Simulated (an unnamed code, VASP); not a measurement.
**Two plane-wave programs on Ga2SeS**

The input INCAR:

```
PREC     = Accurate       # precision mode
ENCUT    = 500            # plane-wave cutoff, eV
EDIFF    = 1E-6           # SCF threshold, eV
ISMEAR   = 0              # smearing method
SIGMA    = 0.05           # smearing width, eV
LREAL    = F              # projectors in reciprocal space
LASPH    = T              # aspherical terms in the spheres
NELM     = 120            # most SCF steps
ALGO     = Normal         # electronic algorithm
ISIF     = 2              # what is computed and relaxed
LWAVE    = F              # write WAVECAR
LCHARG   = F              # write CHGCAR
NBANDS   = 48             # bands
GGA_COMPAT= F
```

The input KPOINTS:

```
Automatic mesh
0
Gamma
  9 9 2
```

File POSCAR:

```
Ga2SeS
1.0
    3.6247067120      0.0000000000      0.0000000000
   -1.8123533560      3.1390880939      0.0000000000
    0.0000000000      0.0000000000     15.4838738876
Ga Se S
4 2 2
Direct
    0.2229795774      0.6666666667      0.3201595637
    0.7770204226      0.3333333333      0.6798404363
    0.7713436204      0.3333333333      0.8352664845
    0.2286563796      0.6666666667      0.1647335155
    0.5571360921      0.3333333333      0.3978463794
    0.4428639079      0.6666666667      0.6021536206
    0.4366886136      0.6666666667      0.9021282674
    0.5633113864      0.3333333333      0.0978717326
```

Input for the unnamed code:

```yaml
crystal:
  lattice:
    - [3.624706712, 0.0, 0.0]
    - [-1.812353356, 3.1390880939, 0.0]
    - [0.0, 0.0, 15.4838738876]
  atoms:
    - { symbol: Ga, position: [0.2229795774, 0.6666666667, 0.3201595637] }
    - { symbol: Ga, position: [0.7770204226, 0.3333333333, 0.6798404363] }
    - { symbol: Ga, position: [0.7713436204, 0.3333333333, 0.8352664845] }
    - { symbol: Ga, position: [0.2286563796, 0.6666666667, 0.1647335155] }
    - { symbol: Se, position: [0.5571360921, 0.3333333333, 0.3978463794] }
    - { symbol: Se, position: [0.4428639079, 0.6666666667, 0.6021536206] }
    - { symbol: S, position: [0.4366886136, 0.6666666667, 0.9021282674] }
    - { symbol: S, position: [0.5633113864, 0.3333333333, 0.0978717326] }
basis:
  ecutwfc: 420
kpoints:
  mp_grid: { grid: [9, 9, 2] }
hamiltonian:
  xc: lda
scf:
  occupations: { method: gaussian, width: 0.05 }
output:
  forces: true
  stress: true
  eigenvalues: true
```

Change from the starting cell: mode 4 frozen in at -0.400 Å and mode 16 at +0.000 Å (largest displacements).

Alike in both runs: task single point; functional LDA; k mesh 9 × 9 × 2; occupations gaussian, width 0.05 eV; no spin polarisation.

```csv
,VASP,unnamed code
version,VASP 6.6.1,unnamed code
potentials or method,"VASP PAW LDA potentials, release 64 (Ga_d, Se, S), cutoff 500 eV","scalar-relativistic, plane waves, PAW"
valence electrons in the cell,76,96
```

```csv
,VASP,unnamed code,unnamed code less VASP
gap on the k mesh at the Fermi level (eV),1.15,1.15,-0.002
least direct gap on the mesh (eV),1.17,1.15,-0.020
pressure (GPa),0.4,0.2,-0.16
"traceless stress, the component that is largest in VASP (GPa)",0.32,0.29,-0.028
rms of the force components (eV/Å),0.033,0.037,+0.0031
```

LDA's correlation is that of Perdew and Zunger in VASP and of Perdew and Wang (1992) in the unnamed code. Atom by atom the forces differ by 0.016 eV/Å (rms over components). VASP's potentials hold 76 valence electrons a cell and the unnamed code's 96, so a difference there can come from the potentials and not from the codes.

Cost of the runs:

- unnamed code: 15 s of wall time on 2 threads of an Intel Xeon 6975P-C (Granite Rapids), started by `dft run input.yaml --threads 2 --pin off --max-ram 4096MiB --backend cpu --events-out ev --progress --plain --runs-dir out`.

Each run was timed once on a host shared with other jobs, which can slow it. A time includes anything else that the run computed. The unnamed code was a development build. These times show the scale of the cost.
